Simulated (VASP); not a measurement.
GaAs: single point with r2SCAN

The system is GaAs.

```
CELL_PARAMETERS angstrom
-0.02239 2.81606 2.81606
2.81606 -0.02239 2.81606
2.81606 2.81606 -0.02239
ATOMIC_POSITIONS crystal
Ga 0.99946 0.99946 0.99946
As 0.25054 0.25054 0.25054
```

This cell differs from its parent crystal: strained cell.

```yaml
Program: VASP 6.6.1
Task: single point
Functional: r2SCAN
Potentials_or_basis: VASP PAW PBE potentials, release 64 (Ga_d, As)
Cutoff: 550 eV
k_mesh: 9 × 9 × 9
Occupations: gaussian, width 0.02 eV
Spin: no spin polarisation
Dipole_correction: no
Further_INCAR_settings: ALGO = Normal; EDIFF = 1e-06; NBANDS = 16
```

```
Pressure               : 0.6 GPa
Band gap on the k mesh : 0.93 eV
```

Stress tensor (GPa, compression positive):
```
0.59 0.48 0.48
0.48 0.59 0.48
0.48 0.48 0.59
```

Levels at points of the mesh, in eV from the valence-band top:
```tsv
k point	band 7	band 8	band 9	band 10	band 11	band 12
(0.00, 0.00, 0.00)	-0.09	-0.09	0.00	0.93	3.94	3.94
```

It took 110 s on 1 thread of Intel(R) Xeon(R) 6975P-C (Granite Rapids), with other jobs on the host, peak memory 0.21 GiB.

Caveat: the cell differs from its parent crystal (strained cell); the PAW data sets were made with another functional, which shifts forces and pressure a little; an odd mesh through Γ misses points on the zone boundary, where band edges can lie.
